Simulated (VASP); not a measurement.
# Si8O15 (a cell with a defect) in VASP: further runs

Si8O15 (a cell with a defect) is run at these levels: PBE+D3(BJ); tasks: relaxation of the atoms.

All numbers are computed with VASP 6.6.1; they aren't measurements. Logs are shortened: lines on timing, memory, paths and dates and some standing lists are left out, and cuts for length are marked.

## Step 1: The cell of the first run

The cell holds a defect, 23 atoms: a = 5.974 Å, b = 5.974 Å, c = 5.379 Å, α = 90.00°, β = 90.00°, γ = 90.00°.

## Step 2: Relaxation of the atoms, PBE+D3(BJ)

Input file INCAR:

```
SYSTEM = Si8O15
PREC = Accurate
ENCUT = 520
EDIFF = 1E-6
ISMEAR = -1
SIGMA = 0.05
LREAL = Auto
LASPH = .True.
NELM = 80
ALGO = Normal
ISIF = 2
LWAVE = .False.
LCHARG = .False.
GGA = PE
IVDW = 12
IBRION = 2
NSW = 80
EDIFFG = -0.03
```

Input file KPOINTS:

```
Automatic mesh
0
Gamma
  2 2 2
  0 0 0
```

Input file POSCAR:

```
Si8O15
1.0
   -4.2244000000     -4.2244000000      0.0000000000
    4.2244000000     -4.2244000000      0.0000000000
    0.0000000000      0.0000000000      5.3792000000
Si O
8 15
Direct
    0.5003004000      0.5050905000     -0.0095701000
    0.0026604000      0.5020571000      0.2580150000
    0.4995140000      0.4983168000      0.5083300000
    0.0012066000      0.4927349000      0.7441855000
   -0.0098158000      0.0033562000      0.0026227000
    0.5059091000      0.0057897000      0.2557553000
    0.0011551000      0.0000650000      0.4882823000
    0.5060175000      0.0015794000      0.7555874000
    0.1927948000      0.4974695000     -0.0007887000
    0.0077831000      0.1951986000      0.2576616000
    0.8077814000      0.4968491000     -0.0000616000
   -0.0028843000      0.7978492000      0.2525094000
    0.1867189000      0.4987933000      0.4983077000
   -0.0168181000      0.1906320000      0.7473506000
    0.8117255000      0.5111004000      0.4974556000
   -0.0034012000      0.8029092000      0.7510993000
    0.6874700000     -0.0011109000      0.0088056000
    0.4988078000      0.6956703000      0.2509408000
    0.3032879000     -0.0043985000     -0.0004384000
    0.5001485000      0.3021408000      0.2580164000
    0.5050740000      0.6890839000      0.7528870000
    0.3071049000      0.0001153000      0.5038655000
    0.5006605000      0.3142801000      0.7505746000
```

Potentials or basis: VASP PAW PBE potentials, release 64 (Si, O).

The run is started by

```console
$ cat potpaw_PBE.64/Si/POTCAR potpaw_PBE.64/O/POTCAR > POTCAR
$ mpirun -np 1 vasp_std > vasp.out
```

OUTCAR:

```text
SYSTEM = Si8O15
   PREC = Accurate
   ENCUT = 520
   EDIFF = 1E-6
   ISMEAR = -1
   LREAL = Auto
   LASPH = .True.
   NELM = 80
   ISIF = 2
   GGA = PE
   IVDW = 12
   IBRION = 2
   NSW = 80
   EDIFFG = -0.03
 IVDW          = 12

 ion  position               nearest neighbor table
   1  0.500  0.505  0.990-  21 1.69  23 1.72  18 1.81   9 1.84  11 1.84  20 1.88   3 2.59   3 2.79

   2  0.003  0.502  0.258-  13 1.70  15 1.72  12 1.77   9 1.80  11 1.81  10 1.83   4 2.62   4 2.76

   3  0.500  0.498  0.508-  23 1.70  21 1.74  20 1.79  18 1.82  15 1.87  13 1.87   1 2.59   1 2.79

   4  0.001  0.493  0.744-  13 1.73  15 1.75   9 1.79  11 1.80  14 1.81  16 1.85   2 2.62   2 2.76

   5  0.990  0.003  0.003-  14 1.77  10 1.79  16 1.81  17 1.81  12 1.82  19 1.87   7 2.61   7 2.77

   6  0.506  0.006  0.256-  17 1.72  20 1.77  22 1.79  19 1.84  18 1.85   8 2.69   8 2.69
   7  0.001  0.000  0.488-  10 1.70  12 1.75  14 1.80  22 1.83  16 1.84   5 2.61   5 2.77
   8  0.506  0.002  0.756-  17 1.74  19 1.79  22 1.80  21 1.87  23 1.87   6 2.69   6 2.69
   9  0.193  0.497  0.999-   4 1.79   2 1.80   1 1.84
  10  0.008  0.195  0.258-   7 1.70   5 1.79   2 1.83
  11  0.808  0.497  1.000-   4 1.80   2 1.81   1 1.84
  12  0.997  0.798  0.253-   7 1.75   2 1.77   5 1.82
  13  0.187  0.499  0.498-   2 1.70   4 1.73   3 1.87
  14  0.983  0.191  0.747-   5 1.77   7 1.80   4 1.81
  15  0.812  0.511  0.497-   2 1.72   4 1.75   3 1.87
  16  0.997  0.803  0.751-   5 1.81   7 1.84   4 1.85
  17  0.687  0.999  0.009-   6 1.72   8 1.74   5 1.81
  18  0.499  0.696  0.251-   1 1.81   3 1.82   6 1.85
  19  0.303  0.996  1.000-   8 1.79   6 1.84   5 1.87
  20  0.500  0.302  0.258-   6 1.77   3 1.79   1 1.88
  21  0.505  0.689  0.753-   1 1.69   3 1.74   8 1.87
  22  0.307  0.000  0.504-   6 1.79   8 1.80   7 1.83
  23  0.501  0.314  0.751-   3 1.70   1 1.72   8 1.87

  LATTYP: Found a simple tetragonal cell.
 ALAT       =     5.9742037729
 C/A-ratio  =     0.9004045065

  Lattice vectors:

 A1 = (  -4.2244000000,  -4.2244000000,   0.0000000000)
 A2 = (   4.2244000000,  -4.2244000000,   0.0000000000)
 A3 = (   0.0000000000,   0.0000000000,   5.3792000000)

Analysis of symmetry for initial positions (statically):
=====================================================================
 Subroutine PRICEL returns:
 Original cell was already a primitive cell.

 Routine SETGRP: Setting up the symmetry group for a
 simple tetragonal supercell.

 Subroutine GETGRP returns: Found  1 space group operations
 (whereof  1 operations were pure point group operations)
 out of a pool of 16 trial point group operations.

The static configuration has the point symmetry C_1 .

Analysis of symmetry for dynamics (positions and initial velocities):
=====================================================================
 Subroutine PRICEL returns:
 Original cell was already a primitive cell.

 Routine SETGRP: Setting up the symmetry group for a
 simple tetragonal supercell.

 Subroutine GETGRP returns: Found  1 space group operations
 (whereof  1 operations were pure point group operations)
 out of a pool of 16 trial point group operations.

The dynamic configuration has the point symmetry C_1 .

 Subroutine INISYM returns: Found  1 space group operations
 (whereof  1 operations are pure point group operations),
 and found     1 'primitive' translations

----------------------------------------------------------------------------------------

                                     Primitive cell

  volume of cell :     191.9896

  direct lattice vectors                    reciprocal lattice vectors
    -4.224400000 -4.224400000  0.000000000    -0.118360004 -0.118360004  0.000000000
     4.224400000 -4.224400000  0.000000000     0.118360004 -0.118360004  0.000000000
     0.000000000  0.000000000  5.379200000     0.000000000  0.000000000  0.185901249

  length of vectors
     5.974203773  5.974203773  5.379200000     0.167386323  0.167386323  0.185901249

  position of ions in fractional coordinates (direct lattice)
     0.500300400  0.505090500  0.990429900
     0.002660400  0.502057100  0.258015000
     0.499514000  0.498316800  0.508330000
     0.001206600  0.492734900  0.744185500
     0.990184200  0.003356200  0.002622700
     0.505909100  0.005789700  0.255755300
[... 15 lines left out ...]
     0.307104900  0.000115300  0.503865500
     0.500660500  0.314280100  0.750574600

  ion indices of the primitive-cell ions
   primitive index   ion index
                 1           1
                 2           2
                 3           3
                 4           4
                 5           5
                 6           6
[... 15 lines left out ...]
                22          22
                23          23

----------------------------------------------------------------------------------------

 KPOINTS: Automatic mesh

Automatic generation of k-mesh.
 Grid dimensions read from file:
[... 33 lines left out ...]
   dimension x,y,z NGX =    48 NGY =   48 NGZ =   40
   dimension x,y,z NGXF=    96 NGYF=   96 NGZF=   80
   ions per type =               8  15
   NGX,Y,Z   is equivalent  to a cutoff of  13.36, 13.36, 12.36 a.u.
   NGXF,Y,Z  is equivalent  to a cutoff of  26.71, 26.71, 24.72 a.u.
 SYSTEM =  Si8O15
   PREC   = accura    normal or accurate (medium, high low for compatibility)
   ISTART =      0    job   : 0-new  1-cont  2-samecut
   ICHARG =      2    charge: 1-file 2-atom 10-const
   ISPIN  =      1    spin polarized calculation?
   LNONCOLLINEAR =      F non collinear calculations
   LSORBIT =      F    spin-orbit coupling
   LASPH  =      T    aspherical Exc in radial PAW
   ENCUT  =  520.0 eV  38.22 Ry    6.18 a.u.  11.11 11.11 10.00*2*pi/ulx,y,z
   NELM   =     80;   NELMIN=  2; NELMDL= -5     # of ELM steps
   EDIFF  = 0.1E-05   stopping-criterion for ELM
   LREAL  =      T    real-space projection
   EDIFFG = -.3E-01   stopping-criterion for IOM
   NSW    =     80    number of steps for IOM
   IBRION =      2    ionic relax: 0-MD 1-quasi-New 2-CG
   NFREE  =      1    steps in history (QN), initial steepest desc. (CG)
   ISIF   =      2    stress and relaxation
   ISYM   =      2    0-nonsym 1-usesym 2-fastsym
   POTIM  = 0.5000    time-step for ionic-motion
   TEBEG  =    0.0;   TEEND  =   0.0 temperature during run
   PSTRESS=    0.0 pullay stress
   NELECT =     122.0000    total number of electrons
   NUPDOWN=      -1.0000    fix difference up-down
   EMIN   =  10.00;   EMAX   =-10.00  energy-range for DOS
   EFERMI =   0.00;   METHOD = LEGACY
   ISMEAR =    -1;   SIGMA  =   0.05  broadening in eV -4-tet -1-fermi 0-gaus
   EFERMI_NEDOS =   21; number of points for ismear=-14 and -15
   IALGO  =     38    algorithm
   IMIX   =      4    mixing-type and parameters
     AMIX     =   0.40;   BMIX     =  1.00
     AMIX_MAG =   1.60;   BMIX_MAG =  1.00
  volume/ion in A,a.u.               =       8.35        56.33
  Fermi-wavevector in a.u.,A,eV,Ry     =   1.407458  2.659710 26.952308  1.980939
  Thomas-Fermi vector in A             =   2.529715
   LORBIT       =      0    0 simple, 1 ext, 2 COOP (PROOUT), +10 PAW based schemes
   GGA     = PE    functional components
   LHFCALC =     F    Hartree Fock is set to
   AEXX    =    0.0000 exact exchange contribution
   IVDW    =    12    specifies the selected vdW correction
   LEPSILON=     F    determine dielectric tensor
   LRPA    =     F    only Hartree local field effects (RPA)
 conjugate gradient relaxation of ions
 non-spin polarized calculation
  energy-cutoff  :      520.00
  volume of cell :      191.99
 maximum number of plane-waves:      5232
 NGX is ok and might be reduce to    48

--------------------------------------- Ionic step        1  -------------------------------------------

 number of electron     121.9999977 magnetization

 Free energy of the ion-electron system (eV)
  ---------------------------------------------------
  ext. energy  EPLUGINS =         0.00000000
  ---------------------------------------------------
  free energy    TOTEN  =      -173.07720926 eV

  energy without entropy =     -173.07720926  energy(sigma->0) =     -173.07720926

------------------------ aborting loop because EDIFF is reached ----------------------------------------

 Edisp (eV)   -5.31552

 E8    (eV) :    -1.8420

  FORCE on cell =-STRESS in cart. coord.  units (eV):
  Direction    XX          YY          ZZ          XY          YZ          ZX
  --------------------------------------------------------------------------------------
  -------------------------------------------------------------------------------------
  Total      -2.93170    -2.62601    -3.21264    -2.23680     1.14229    -0.29125
  in kB     -24.46542   -21.91434   -26.80991   -18.66637     9.53257    -2.43054
  external pressure =      -24.40 kB  Pullay stress =        0.00 kB
[... 160 lines left out ...]
  FREE ENERGIE OF THE ION-ELECTRON SYSTEM (eV)
  ---------------------------------------------------
  free  energy   TOTEN  =      -179.1494458428 eV

  energy  without entropy=     -179.1494458428  energy(sigma->0) =     -179.14944584

[... ionic steps 4 to 13 ...]

--------------------------------------- Ionic step       14  -------------------------------------------

 number of electron     121.9999977 magnetization

------------------------ aborting loop because EDIFF is reached ----------------------------------------

 Edisp (eV)   -5.31611

 E8    (eV) :    -1.8423
[... 111 lines left out ...]
  energy  without entropy=     -179.2821188061  energy(sigma->0) =     -179.28211881

--------------------------------------- Ionic step       16  -------------------------------------------

 number of electron     121.9999977 magnetization

 Free energy of the ion-electron system (eV)
  ---------------------------------------------------
  ext. energy  EPLUGINS =         0.00000000
  ---------------------------------------------------
  free energy    TOTEN  =      -173.96615408 eV

  energy without entropy =     -173.96615408  energy(sigma->0) =     -173.96615408

 E-fermi :  10.0760     XC(G=0): -11.9351

 val. band max:        8.9242425460   @ k =   0.5000   0.5000   0.5000
 cond. band min:      11.7622669075   @ k =   0.0000   0.0000   0.5000
 fundamental gap:      2.8380243615
 Fermi energy:        10.0759700128

 k-point     1 :       0.0000    0.0000    0.0000
  band No.  band energies     occupation
      1     -14.6373      2.00000
      2     -13.1433      2.00000
      3     -12.7338      2.00000
      4     -12.2354      2.00000
      5     -12.1392      2.00000
      6     -11.9274      2.00000
[... 651 lines left out ...]
  FREE ENERGIE OF THE ION-ELECTRON SYSTEM (eV)
  ---------------------------------------------------
  free  energy   TOTEN  =      -179.2822703297 eV

  energy  without entropy=     -179.2822703296  energy(sigma->0) =     -179.28227033

 reached required accuracy - stopping structural energy minimisation
```

Wall time 15 min (1 thread of Intel Xeon Platinum 8488C (Sapphire Rapids), shared host); peak memory 0.36 GiB.

What came out:

```
Free energy                  : -179.2823 eV
Energy gained by relaxing    : 38.7 meV/atom
Ionic steps                  : 16
Pressure after relaxing      : -4.7 GPa
Largest force after relaxing : 0.020 eV/Å
Band gap on the k mesh       : 2.84 eV
Dispersion energy per atom   : -0.231 eV
```

Forces in eV/Å, atoms in the order of the input:
```
Si  -0.016  0.012  0.003
Si  -0.003  0.008  0.001
Si  -0.009  0.008  0.002
Si   0.011  0.003  0.001
Si   0.002 -0.011  0.012
Si   0.007  0.002 -0.007
Si   0.011 -0.006  0.003
Si   0.000 -0.011 -0.008
O    0.005 -0.006  0.000
O   -0.004 -0.004 -0.006
O    0.000 -0.004  0.006
O   -0.002  0.009 -0.001
O    0.008 -0.003  0.005
O    0.005  0.000 -0.001
O   -0.002 -0.007  0.000
O   -0.008  0.003  0.001
O    0.000  0.000  0.000
O    0.003  0.006 -0.001
O   -0.007  0.002 -0.001
O    0.007 -0.003 -0.003
O   -0.001  0.002 -0.001
O   -0.017 -0.007  0.004
O    0.011  0.005 -0.007
```

Step by step:
| step | energy change (eV) | largest force (eV/Å) | pressure (GPa) |
| --- | --- | --- | --- |
| 1 | 0.0000 | 3.1895 | -2.44 |
| 2 | 0.6710 | 5.2899 | -2.22 |
| 3 | -0.7567 | 0.9963 | -4.40 |
| 4 | -0.8491 | 0.5692 | -4.74 |
| 5 | -0.8501 | 0.5288 | -4.72 |
| 6 | -0.8764 | 0.3286 | -4.75 |
| 7 | -0.8765 | 0.3143 | -4.76 |
| 8 | -0.8845 | 0.1830 | -4.80 |
| 9 | -0.8846 | 0.1625 | -4.80 |
| 10 | -0.8876 | 0.0897 | -4.80 |
| 11 | -0.8876 | 0.0907 | -4.80 |
| 12 | -0.8888 | 0.0467 | -4.77 |
| 13 | -0.8888 | 0.0519 | -4.76 |
| 14 | -0.8894 | 0.0342 | -4.74 |
| 15 | -0.8894 | 0.0372 | -4.73 |
| 16 | -0.8895 | 0.0204 | -4.74 |

Final structure:
```
Si O
1.0
    -4.22440   -4.22440    0.00000
     4.22440   -4.22440    0.00000
     0.00000    0.00000    5.37920
Si O
8 15
Direct
  0.50151 0.49999 0.00139
  0.99861 0.49978 0.25211
  0.50052 0.49988 0.50138
  0.99871 0.49962 0.75053
  0.99954 0.99972 0.00122
  0.50583 0.99992 0.26073
  0.00308 0.99970 0.50125
  0.50535 0.99987 0.74250
  0.19285 0.49955 0.00135
  0.99345 0.19313 0.25336
  0.80634 0.49988 0.00127
  0.99389 0.80638 0.25329
  0.19282 0.49954 0.50130
  0.99361 0.19308 0.74928
  0.80620 0.49987 0.50135
  0.99373 0.80638 0.74924
  0.69544 0.99968 0.00134
  0.50135 0.69308 0.25332
  0.30698 0.00001 0.00144
  0.50154 0.30667 0.25331
  0.50121 0.69311 0.74948
  0.29902 0.00005 0.50137
  0.50163 0.30668 0.74957
```

Caveat: the k points lie up to 0.58 Å⁻¹ apart.

## Step 3: Relaxation of the atoms, PBE+D3(BJ)

Input file INCAR:

```
SYSTEM = Si8O15
PREC = Accurate
ENCUT = 520
EDIFF = 1E-6
ISMEAR = -1
SIGMA = 0.05
LREAL = Auto
LASPH = .TRUE.
NELM = 60
ALGO = Normal
ISIF = 2
LWAVE = .FALSE.
LCHARG = .FALSE.
GGA = PE
IVDW = 12
IBRION = 2
NSW = 80
EDIFFG = -0.03
```

Input file KPOINTS:

```
Automatic mesh
0
G
  2 2 2
  0 0 0
```

Input file POSCAR:

```
Si8O15
1.0
   -4.2244000000     -4.2244000000      0.0000000000
    4.2244000000     -4.2244000000      0.0000000000
    0.0000000000      0.0000000000      5.3792000000
Si O
8 15
Direct
    0.5000000000      0.5000000000      0.0000000000
    0.0000000000      0.5000000000      0.2500000000
    0.5000000000      0.5000000000      0.5000000000
    0.0000000000      0.5000000000      0.7500000000
    0.0000000000      0.0000000000      0.0000000000
    0.5000000000      0.0000000000      0.2500000000
    0.0000000000      0.0000000000      0.5000000000
    0.5000000000      0.0000000000      0.7500000000
    0.1931000000      0.5000000000      0.0000000000
    0.0000000000      0.1931000000      0.2500000000
    0.8069000000      0.5000000000      0.0000000000
    0.0000000000      0.8069000000      0.2500000000
    0.1931000000      0.5000000000      0.5000000000
    0.0000000000      0.1931000000      0.7500000000
    0.8069000000      0.5000000000      0.5000000000
    0.0000000000      0.8069000000      0.7500000000
    0.6931000000      0.0000000000      0.0000000000
    0.5000000000      0.6931000000      0.2500000000
    0.3069000000      0.0000000000      0.0000000000
    0.5000000000      0.3069000000      0.2500000000
    0.5000000000      0.6931000000      0.7500000000
    0.6931000000      0.0000000000      0.5000000000
    0.5000000000      0.3069000000      0.7500000000
```

Potentials or basis: VASP PAW PBE potentials, release 64 (Si, O).

The run is started by

```console
$ cat potpaw_PBE.64/Si/POTCAR potpaw_PBE.64/O/POTCAR > POTCAR
$ mpirun -np 1 vasp_std > vasp.out
```

It took 19 min on 1 thread of Oxide Virtual Turin-like, shared host; peak memory 0.32 GiB.

It converged, with:

```
Free energy                  : -179.2824 eV
Energy gained by relaxing    : 5.6 meV/atom
Ionic steps                  : 12
Pressure after relaxing      : -4.8 GPa
Largest force after relaxing : 0.016 eV/Å
Band gap on the k mesh       : 2.84 eV
Dispersion energy per atom   : -0.231 eV
```

Forces in eV/Å, atoms in the order of the input:
```
Si  -0.003 -0.003  0.000
Si   0.002  0.002  0.007
Si   0.000  0.000  0.000
Si   0.002  0.002 -0.007
Si  -0.002 -0.002  0.000
Si  -0.001 -0.001 -0.004
Si   0.007  0.007  0.000
Si  -0.001 -0.001  0.004
O    0.004  0.004  0.000
O   -0.001  0.003 -0.005
O   -0.001 -0.001  0.000
O    0.003 -0.001 -0.005
O    0.003  0.003  0.000
O   -0.001  0.003  0.005
O   -0.003 -0.003  0.000
O    0.003 -0.001  0.005
O    0.004  0.004  0.000
O   -0.005  0.002 -0.003
O   -0.001 -0.001  0.000
O    0.002 -0.005 -0.003
O   -0.005  0.002  0.003
O   -0.011 -0.011  0.000
O    0.002 -0.005  0.003
```

Stress tensor (GPa, compression positive):
```
-3.79 -1.35  0.00
-1.35 -3.79  0.00
 0.00  0.00 -6.71
```

The path:
```tsv
step	energy change (eV)	largest force (eV/Å)	pressure (GPa)
1	0.0000	1.5299	-3.75
2	-0.0722	0.9208	-5.21
3	-0.0945	0.3714	-4.80
4	-0.1213	0.2200	-4.94
5	-0.1213	0.2306	-4.95
6	-0.1260	0.2963	-4.79
7	-0.1268	0.1550	-4.83
8	-0.1293	0.0511	-4.76
9	-0.1293	0.0517	-4.77
10	-0.1296	0.0349	-4.78
11	-0.1296	0.0324	-4.78
12	-0.1297	0.0158	-4.76
```

Final structure:
```yaml
crystal:
  lattice:
    - [-4.22440, -4.22440, 0.00000]
    - [4.22440, -4.22440, 0.00000]
    - [0.00000, 0.00000, 5.37920]
  atoms:
    - { symbol: Si, position: [0.49788, 0.50000, 0.00000] }
    - { symbol: Si, position: [0.00081, 0.50000, 0.25077] }
    - { symbol: Si, position: [0.49897, 0.50000, 0.50000] }
    - { symbol: Si, position: [0.00081, 0.50000, 0.74923] }
    - { symbol: Si, position: [0.99970, 0.00000, 0.00000] }
    - { symbol: Si, position: [0.49377, 0.00000, 0.25913] }
    - { symbol: Si, position: [0.99649, 0.00000, 0.50000] }
    - { symbol: Si, position: [0.49377, 0.00000, 0.74087] }
    - { symbol: O, position: [0.19311, 0.50000, 0.00000] }
    - { symbol: O, position: [0.00571, 0.19339, 0.25205] }
    - { symbol: O, position: [0.80657, 0.50000, 0.00000] }
    - { symbol: O, position: [0.00571, 0.80661, 0.25205] }
    - { symbol: O, position: [0.19326, 0.50000, 0.50000] }
    - { symbol: O, position: [0.00571, 0.19339, 0.74795] }
    - { symbol: O, position: [0.80662, 0.50000, 0.50000] }
    - { symbol: O, position: [0.00571, 0.80661, 0.74795] }
    - { symbol: O, position: [0.69239, 0.00000, 0.00000] }
    - { symbol: O, position: [0.49800, 0.69322, 0.25191] }
    - { symbol: O, position: [0.30392, 0.00000, 0.00000] }
    - { symbol: O, position: [0.49800, 0.30678, 0.25191] }
    - { symbol: O, position: [0.49800, 0.69322, 0.74809] }
    - { symbol: O, position: [0.70020, 0.00000, 0.50000] }
    - { symbol: O, position: [0.49800, 0.30678, 0.74809] }
```

Levels at points of the mesh, in eV from the valence-band top:
| k point | band 59 | band 60 | band 61 | band 62 | band 63 | band 64 |
| --- | --- | --- | --- | --- | --- | --- |
| (0.00, 0.00, 0.00) | -2.41 | -1.57 | -1.10 | 3.62 | 4.28 | 4.28 |
| (0.50, 0.00, 0.00) | -2.37 | -2.18 | -0.76 | 3.04 | 4.30 | 5.06 |
| (0.00, 0.50, 0.00) | -2.55 | -2.37 | -0.33 | 3.83 | 4.54 | 5.11 |
| (0.50, 0.50, 0.00) | -2.62 | -2.39 | -0.48 | 3.42 | 5.07 | 5.33 |
| (0.00, 0.00, 0.50) | -2.36 | -2.14 | -0.27 | 2.84 | 3.92 | 5.85 |
| (0.50, 0.00, 0.50) | -2.32 | -2.23 | -0.38 | 2.88 | 3.73 | 6.01 |
| (0.00, 0.50, 0.50) | -2.38 | -2.19 | -0.07 | 3.62 | 4.17 | 5.94 |
| (0.50, 0.50, 0.50) | -2.72 | -2.61 | 0.00 | 3.57 | 3.81 | 6.68 |

Caveat: the k points lie up to 0.58 Å⁻¹ apart.
